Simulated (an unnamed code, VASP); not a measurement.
## AlH4: VASP beside the unnamed code

```
Al H
1.0
     5.39914    0.00000    0.00000
     0.00000    5.39914    0.00000
     0.00000    0.00000    2.66280
Al H
1 4
Direct
  0.00000 0.00000 0.00000
  0.42612 0.00000 0.00000
  0.57388 0.00000 0.00000
  0.00000 0.42612 0.00000
  0.00000 0.57388 0.00000
```

Alike in both runs: task relaxation of cell and atoms; functional PBE; k mesh 8 × 8 × 14; occupations gaussian, width 0.1 eV; no spin polarisation.

```csv
,VASP,unnamed code
version,VASP 6.6.1,unnamed code
potentials or method,"VASP PAW PBE potentials, release 64 (Al, H_h)","scalar-relativistic, plane waves, PAW"
plane-wave cutoff (eV),1230,420
valence electrons in the cell,7,7
```

```csv
,VASP,unnamed code,unnamed code less VASP
"gap on the k mesh at the Fermi level, each at its own relaxed structure (eV)",none,none,-
relaxed volume (Å³/atom),14.76,14.78,+0.021
relaxed length of the cell vector where the two differ most in proportion (Å),2.503,2.505,+0.0017
```

A gap of «none» marks a metal or a gap that the smearing closes. The unnamed code's warnings: xc potential rough in thin density.

How long it took:

|  | VASP | unnamed code |
| --- | --- | --- |
| wall time | not given | 76 s |
| run on | 1 core | 1 thread |
| processor | Intel Xeon Platinum 8488C (Sapphire Rapids) | Intel Xeon at 2.7 GHz |
| launch command | `mpirun -np 1 vasp_std > vasp.out` | `dft run input.yaml --threads 1 --pin off --max-ram 2560MiB --backend cpu --events-out ev --progress --plain --runs-dir out` |

Each run was timed once on a host shared with other jobs, which can slow it. The unnamed code's time covers its whole relaxation, of 10 steps. The unnamed code was a development build.
